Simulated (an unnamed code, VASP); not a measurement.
Two plane-wave programs on Sc

```
CELL_PARAMETERS angstrom
3.22691 0.00000 0.00000
-1.61345 2.79458 0.00000
0.00000 0.00000 5.00943
ATOMIC_POSITIONS crystal
Sc 0.33333 0.66667 0.25000
Sc 0.66667 0.33333 0.75000
```

Alike in both runs: task single point; functional LDA; k mesh 11 × 11 × 6; occupations methfessel-paxton of order 1, width 0.6 eV; no spin polarisation.

|  | VASP | unnamed code |
| --- | --- | --- |
| version | VASP 6.6.1 | unnamed code |
| potentials or method | VASP PAW LDA potentials, release 64 (Sc_sv), cutoff 500 eV | plane waves (420 eV) with PAW, scalar-relativistic |
| valence electrons in the cell | 22 | 22 |

```tsv
	VASP	unnamed code	unnamed code less VASP
pressure (GPa)	0.0	-0.1	-0.07
traceless stress, the component that is largest in VASP (GPa)	0.20	0.20	-0.003
```

LDA's correlation is that of Perdew and Zunger in VASP and of Perdew and Wang (1992) in the unnamed code.

How long it took:

|  | VASP | unnamed code |
| --- | --- | --- |
| wall time | not given | 1.1 s |
| run on | 1 core | 2 threads |
| processor | Intel Xeon 6975P-C (Granite Rapids) | Arm Neoverse V2 |
| launch command | `mpirun -np 1 vasp_std > vasp.out` | `dft run input.yaml --threads 2 --pin off --max-ram 5120MiB --backend cpu --events-out ev --progress --plain --runs-dir out` |

Each time is that of a single run on a shared host, so it is rough. A time includes anything else that the run computed. The unnamed code was a development build.
